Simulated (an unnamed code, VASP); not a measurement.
**SrTiO3 in VASP and in the unnamed code**

```xyz
10
Lattice="-2.7435 2.7435 3.9043 2.7435 -2.7435 3.9043 2.7435 2.7435 -3.9043" Properties=species:S:1:pos:R:3 pbc="T T T"
Sr    0.0000    2.7435    1.9522
Sr    2.7435    0.0000    1.9522
Ti    0.0000    0.0000    0.0000
Ti    0.0000    0.0000    3.9043
O     0.0000    0.0000    1.9522
O     0.0000    0.0000    5.8565
O     1.2365    3.9801    0.0000
O     1.5070    1.2365    0.0000
O     1.5070   -1.2365    3.9043
O     1.2365    1.5070    3.9043
```

Alike in both runs: functional PBEsol; k mesh 8 × 8 × 8; occupations gaussian, width 0.02 eV; no spin polarisation.

The unnamed code relaxed the structure, and its values are those at the end. VASP's run is a single point on that final structure, the one shown.

|  | VASP | unnamed code |
| --- | --- | --- |
| version | VASP 6.6.1 | unnamed code |
| potentials or method | VASP PAW PBE potentials, release 64 (Sr_sv, Ti_sv, O) | scalar-relativistic, plane waves, PAW |
| plane-wave cutoff (eV) | 520 | 420 |
| valence electrons in the cell | 80 | 80 |

The unnamed code gave:

```
gap on the k mesh at the Fermi level (eV) : 1.97
least direct gap on the mesh (eV)         : 1.98
pressure (GPa)                            : 0.0
```

Question: Which values does VASP return?

Answer: gap on the k mesh at the Fermi level (eV): 1.94; least direct gap on the mesh (eV): 1.95; pressure (GPa): 0.7.

VASP's potentials were made for PBE, not for PBEsol.

How long it took:

- unnamed code: 46 s of wall time on 4 threads of an Intel Xeon 6975P-C (Granite Rapids), started by `dft run input.yaml --threads 4 --pin off --max-ram 10240MiB --backend cpu --events-out ev --progress --plain --runs-dir out`.

Each run was timed once on a host shared with other jobs, which can slow it. The unnamed code's time covers its whole relaxation, of 15 steps. The unnamed code was a development build. These times show the scale of the cost.
